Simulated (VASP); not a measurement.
# Si215S (a cell with a defect) in VASP: single point with PBEsol

Aim: the single point of Si215S (a cell with a defect) with PBEsol.

All numbers are computed with VASP 6.6.1; they aren't measurements. Logs are shortened: lines on timing, memory, paths and dates and some standing lists are left out, and cuts for length are marked.

## Step 1: The cell of the first run

The cell holds a defect, 216 atoms: a = 16.298 Å, b = 16.298 Å, c = 16.298 Å, α = 90.00°, β = 90.00°, γ = 90.00°.

## Step 2: Single point, PBEsol

Input file INCAR:

```
SYSTEM = Si215S
ALGO     = Normal         ! electronic algorithm
EDIFF    = 1E-6           ! SCF threshold, eV
ENCUT    = 520            ! plane-wave cutoff, eV
GGA      = PS             ! functional
ISIF     = 2              ! what is computed and relaxed
ISMEAR   = -1             ! smearing method
ISYM     = 0            
LASPH    = .True.         ! aspherical terms in the spheres
LCHARG   = .False.        ! write CHGCAR
LREAL    = Auto         
LWAVE    = .False.        ! write WAVECAR
NBANDS   = 547            ! bands
NCORE    = 2            
NELM     = 80             ! most SCF steps
PREC     = Accurate       ! precision mode
SIGMA    = 0.05           ! smearing width, eV
```

Input file KPOINTS:

```
Automatic mesh
0
Gamma
  1 1 1
  0.25 0.25 0.25
```

Input file POSCAR:

```
Si215S
1.0
   16.2983690000      0.0000000000      0.0000000000
    0.0000000000     16.2983690000      0.0000000000
    0.0000000000      0.0000000000     16.2983690000
Si S
215 1
Direct
    0.0000210000      0.0001060000      0.0000050000
    0.0002770000      0.0003700000      0.3333380000
    0.9999340000      0.0000170000      0.6666050000
    0.0002740000      0.3334390000      0.0002670000
    0.9997720000      0.3333560000      0.3332570000
    0.9997960000      0.3334460000      0.6667770000
[... 208 lines left out ...]
    0.7499380000      0.9166960000      0.9165920000
    0.4165220000      0.4166150000      0.4165280000
```

Potentials or basis: VASP PAW PBE potentials, release 64 (Si, S).

Launch:

```bash
$ cat potpaw_PBE.64/Si/POTCAR potpaw_PBE.64/S/POTCAR > POTCAR
$ mpirun -np 8 vasp_std > vasp.out
```

OUTCAR:

```text
SYSTEM = Si215S
   EDIFF = 1E-6
   ENCUT = 520
   GGA = PS
   ISIF = 2
   ISMEAR = -1
   ISYM = 0
   LASPH = .True.
   LREAL = Auto
   NELM = 80
   PREC = Accurate

 ion  position               nearest neighbor table
   1  0.000  0.000  0.000- 197 2.35 155 2.35 105 2.35  28 2.36
   2  0.000  0.000  0.333- 195 2.35 153 2.35 106 2.36  29 2.36
   3  1.000  0.000  0.667- 107 2.35 196 2.35 154 2.35  30 2.35
   4  0.000  0.333  0.000-  99 2.35 191 2.35 158 2.36  31 2.36
   5  1.000  0.333  0.333- 100 2.35 156 2.35 189 2.35  32 2.35
   6  1.000  0.333  0.667- 101 2.35 190 2.35 157 2.35  33 2.35
[... 208 lines left out ...]
 215  0.750  0.917  0.917-  19 2.35  78 2.35 128 2.35 188 2.35
 216  0.417  0.417  0.417-  14 2.39 121 2.46  67 2.46 175 2.46

IMPORTANT INFORMATION: All symmetrisations will be switched off!
NOSYMM: (Re-)initialisation of all symmetry stuff for point group C_1.

----------------------------------------------------------------------------------------

                                     Primitive cell

  volume of cell :    4329.4471

  direct lattice vectors                    reciprocal lattice vectors
    16.298369000  0.000000000  0.000000000     0.061355833  0.000000000  0.000000000
     0.000000000 16.298369000  0.000000000     0.000000000  0.061355833  0.000000000
     0.000000000  0.000000000 16.298369000     0.000000000  0.000000000  0.061355833

  length of vectors
    16.298369000 16.298369000 16.298369000     0.061355833  0.061355833  0.061355833

  position of ions in fractional coordinates (direct lattice)
     0.000021000  0.000106000  0.000005000
     0.000277000  0.000370000  0.333338000
     0.999934000  0.000017000  0.666605000
     0.000274000  0.333439000  0.000267000
     0.999772000  0.333356000  0.333257000
     0.999796000  0.333446000  0.666777000
[... 174 lines left out ...]
     0.666534000  0.166928000  0.499939000
     0.666522000  0.166772000  0.833198000
   k-points           NKPTS =      4   k-points in BZ     NKDIM =      4   number of bands    NBANDS=    548
   number of dos      NEDOS =    301   number of ions     NIONS =    216
   total plane-waves  NPLWV = ******
   dimension x,y,z NGX =   126 NGY =  126 NGZ =  126
   dimension x,y,z NGXF=   252 NGYF=  252 NGZF=  252
   ions per type =             215   1
   NGX,Y,Z   is equivalent  to a cutoff of  12.85, 12.85, 12.85 a.u.
   NGXF,Y,Z  is equivalent  to a cutoff of  25.70, 25.70, 25.70 a.u.
 SYSTEM =  Si215S
   PREC   = accura    normal or accurate (medium, high low for compatibility)
   ISTART =      0    job   : 0-new  1-cont  2-samecut
   ICHARG =      2    charge: 1-file 2-atom 10-const
   ISPIN  =      1    spin polarized calculation?
   LNONCOLLINEAR =      F non collinear calculations
   LSORBIT =      F    spin-orbit coupling
   LASPH  =      T    aspherical Exc in radial PAW
   ENCUT  =  520.0 eV  38.22 Ry    6.18 a.u.  30.30 30.30 30.30*2*pi/ulx,y,z
   NELM   =     80;   NELMIN=  2; NELMDL= -5     # of ELM steps
   EDIFF  = 0.1E-05   stopping-criterion for ELM
   LREAL  =      T    real-space projection
   EDIFFG = 0.1E-04   stopping-criterion for IOM
   NSW    =      0    number of steps for IOM
   IBRION =     -1    ionic relax: 0-MD 1-quasi-New 2-CG
   NFREE  =      0    steps in history (QN), initial steepest desc. (CG)
   ISIF   =      2    stress and relaxation
   ISYM   =      0    0-nonsym 1-usesym 2-fastsym
   POTIM  = 0.5000    time-step for ionic-motion
   TEBEG  =    0.0;   TEEND  =   0.0 temperature during run
   PSTRESS=    0.0 pullay stress
   NELECT =     866.0000    total number of electrons
   NUPDOWN=      -1.0000    fix difference up-down
   EMIN   =  10.00;   EMAX   =-10.00  energy-range for DOS
   EFERMI =   0.00;   METHOD = LEGACY
   ISMEAR =    -1;   SIGMA  =   0.05  broadening in eV -4-tet -1-fermi 0-gaus
   EFERMI_NEDOS =   21; number of points for ismear=-14 and -15
   IALGO  =     38    algorithm
   IMIX   =      4    mixing-type and parameters
     AMIX     =   0.40;   BMIX     =  1.00
     AMIX_MAG =   1.60;   BMIX_MAG =  1.00
  volume/ion in A,a.u.               =      20.04       135.26
  Fermi-wavevector in a.u.,A,eV,Ry     =   0.957422  1.809265 12.471869  0.916657
  Thomas-Fermi vector in A             =   2.086438
   LORBIT       =      0    0 simple, 1 ext, 2 COOP (PROOUT), +10 PAW based schemes
   GGA     = PS    functional components
   LHFCALC =     F    Hartree Fock is set to
   AEXX    =    0.0000 exact exchange contribution
   IVDW    =     0    specifies the selected vdW correction
   LEPSILON=     F    determine dielectric tensor
   LRPA    =     F    only Hartree local field effects (RPA)
 non-spin polarized calculation
  energy-cutoff  :      520.00
  volume of cell :     4329.45
 maximum number of plane-waves:    116573
 NGX is ok and might be reduce to   126

 number of electron     865.9999900 magnetization

 Free energy of the ion-electron system (eV)
  ---------------------------------------------------
  ext. energy  EPLUGINS =         0.00000000
  ---------------------------------------------------
  free energy    TOTEN  =     -1238.96254621 eV

  energy without entropy =    -1238.87992301  energy(sigma->0) =    -1238.92123461

 E-fermi :   6.2725     XC(G=0):  -9.5524

 val. band max:        6.1711986733   @ k =  -0.2500   0.2500   0.2500
 cond. band min:       6.4267486399   @ k =   0.2500   0.2500   0.2500
 fundamental gap:      0.2555499666
 Fermi energy:         6.2725261657

 k-point     1 :       0.2500    0.2500    0.2500
  band No.  band energies     occupation
      1      -8.7956      2.00000
      2      -6.0927      2.00000
      3      -5.8724      2.00000
      4      -5.8724      2.00000
      5      -5.8244      2.00000
      6      -5.6333      2.00000
[... 437 lines left out ...]
    444       6.9012      0.00001
    445       6.9293      0.00000

 k-point     2 :      -0.2500    0.2500    0.2500
  band No.  band energies     occupation
      1      -8.7956      2.00000
      2      -6.0929      2.00000
      3      -5.8724      2.00000
      4      -5.8686      2.00000
      5      -5.8283      2.00000
      6      -5.6330      2.00000
[... 437 lines left out ...]
    444       6.9051      0.00001
    445       6.9262      0.00000

 k-point     3 :      -0.2500   -0.2500    0.2500
  band No.  band energies     occupation
      1      -8.7956      2.00000
      2      -6.0929      2.00000
      3      -5.8724      2.00000
      4      -5.8686      2.00000
      5      -5.8283      2.00000
      6      -5.6330      2.00000
[... 437 lines left out ...]
    444       6.9051      0.00001
    445       6.9262      0.00000

 k-point     4 :       0.2500   -0.2500    0.2500
  band No.  band energies     occupation
      1      -8.7956      2.00000
      2      -6.0929      2.00000
      3      -5.8724      2.00000
      4      -5.8686      2.00000
      5      -5.8283      2.00000
      6      -5.6330      2.00000
[... 437 lines left out ...]
    444       6.9051      0.00001
    445       6.9262      0.00000
 [bands above 445 left out]

------------------------ aborting loop because EDIFF is reached ----------------------------------------

  FORCE on cell =-STRESS in cart. coord.  units (eV):
  Direction    XX          YY          ZZ          XY          YZ          ZX
  --------------------------------------------------------------------------------------
  -------------------------------------------------------------------------------------
  Total        2.3970908      2.4455213      2.3927235     -1.7332093     -1.7275242     -1.7720940
  in kB        0.8870797      0.9050021      0.8854635     -0.6414003     -0.6392964     -0.6557901
  external PRESSURE =       0.8925151 kB  Pullay stress =       0.0000000 kB

 VOLUME and BASIS-vectors are now :
 -----------------------------------------------------------------------------
  energy-cutoff  :      520.00
  volume of cell :     4329.45
      direct lattice vectors                 reciprocal lattice vectors
    16.298369000  0.000000000  0.000000000     0.061355833  0.000000000  0.000000000
     0.000000000 16.298369000  0.000000000     0.000000000  0.061355833  0.000000000
     0.000000000  0.000000000 16.298369000     0.000000000  0.000000000  0.061355833

 POSITION                                       TOTAL-FORCE (eV/Angst)
 -----------------------------------------------------------------------------------
      0.00034      0.00173      0.00008         0.011475      0.015717      0.010976
      0.00451      0.00603      5.43287         0.016991      0.017255      0.033479
     16.29729      0.00028     10.86457         0.006038      0.010433      0.011768
      0.00447      5.43451      0.00435         0.018082      0.033613      0.017541
     16.29465      5.43316      5.43155         0.010335      0.010016      0.008134
     16.29504      5.43463     10.86738         0.009638      0.017762      0.013973
[... 208 lines left out ...]
     12.22277     14.94065     14.93895        -0.010188     -0.006908     -0.005109
      6.78863      6.79015      6.78873         0.014504      0.013282      0.013537
 -----------------------------------------------------------------------------------
    total drift:                               -0.123383     -0.039231     -0.138261

  FREE ENERGIE OF THE ION-ELECTRON SYSTEM (eV)
  ---------------------------------------------------
  free  energy   TOTEN  =     -1238.9625462082 eV

  energy  without entropy=    -1238.8799230126  energy(sigma->0) =    -1238.92123461
```

Run time: 54 min. Hardware: 8 MPI ranks of Intel Xeon Platinum 8488C (Sapphire Rapids), shared host; peak memory 1.2 GiB.

Results:

* Free energy: -1238.9625 eV
* Pressure: 0.1 GPa
* Largest force: 0.193 eV/Å
* Band gap on the k mesh: 0.26 eV

Caveat: the PAW data sets were made with another functional, which shifts forces and pressure a little.
